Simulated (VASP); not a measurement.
Write the native input for VASP 6.6.1 that does the following.

- Task: single point
- Functional: HSE06
- Potentials or basis: VASP PAW PBE potentials, release 64 (Zr_sv, Se, Te)
- Cutoff: 520 eV
- k mesh: 6 × 6 × 1
- Occupations: fermi-dirac, width 0.02 eV
- Spin: no spin polarisation
- Dipole correction: yes
- Grid for exact exchange (PRECFOCK): Normal
- Further INCAR settings: ALGO = Normal; EDIFF = 1e-06; NBANDS = 19
- Share of exact exchange: 0.25
- Screening parameter: 0.2079 1/Å

The system is ZrTeSe, a slab with vacuum.

```
Zr Se Te
1.0
     3.92204    0.00000    0.00000
    -1.96102    3.39659    0.00000
     0.00000    0.00000   31.08631
Zr Se Te
1 1 1
Direct
  0.00000 0.00000 0.29377
  0.33333 0.66667 0.34047
  0.66667 0.33333 0.23431
```

These files were run (other wordings do the same):

POSCAR

```
ZrTeSe
1.0
    3.9220401623      0.0000000000      0.0000000000
   -1.9610200811      3.3965864153      0.0000000000
    0.0000000000      0.0000000000     31.0863133048
Zr Se Te
1 1 1
Direct
    0.0000000000      0.0000000000      0.2937718233
    0.3333333333      0.6666666667      0.3404670548
    0.6666666667      0.3333333333      0.2343105616
```

INCAR.step1

```
ALGO = Normal
DIPOL = 0.5 0.5 0.290
EDIFF = 1E-5
ENCUT = 520
GGA = PE
IDIPOL = 3
ISIF = 2
ISMEAR = -1
LASPH = True
LCHARG = False
LDIPOL = True
LREAL = False
LWAVE = True
NBANDS = 19
NELM = 80
PREC = Accurate
SIGMA = 0.02
```

INCAR.step2

```
ALGO = Normal
DIPOL = 0.5 0.5 0.290
EDIFF = 1E-6
ENCUT = 520
GGA = PE
HFSCREEN = 0.2079
IDIPOL = 3
ISIF = 2
ISMEAR = -1
ISTART = 1
LASPH = True
LCHARG = False
LDIPOL = True
LHFCALC = True
LREAL = False
LWAVE = False
NBANDS = 19
NELM = 80
PREC = Accurate
PRECFOCK = Normal
SIGMA = 0.02
```

KPOINTS

```
k-points
0
Gamma
  6 6 1
```

Potentials or basis: VASP PAW PBE potentials, release 64 (Zr_sv, Se, Te).

The run is started by

```sh
$ cat potpaw_PBE.64/Zr_sv/POTCAR potpaw_PBE.64/Se/POTCAR potpaw_PBE.64/Te/POTCAR > POTCAR
$ cp INCAR.step1 INCAR
$ mpirun -np 1 vasp_std > vasp.out
$ cp INCAR.step2 INCAR
$ mpirun -np 1 vasp_std > vasp.out
```

Results of the run:

| Property | Result |
| --- | --- |
| Largest force | 0.182 eV/Å |
| Band gap on the k mesh | 0.47 eV (least direct gap 1.04 eV) |

Caveat: the PAW data sets were made with another functional, which shifts forces and pressure a little; spin-orbit coupling is left out, which moves the levels of the heavy elements.

It took 46 min on 1 thread of Intel(R) Xeon(R) Platinum 8488C (Sapphire Rapids), on a shared host, peak memory 0.75 GiB.
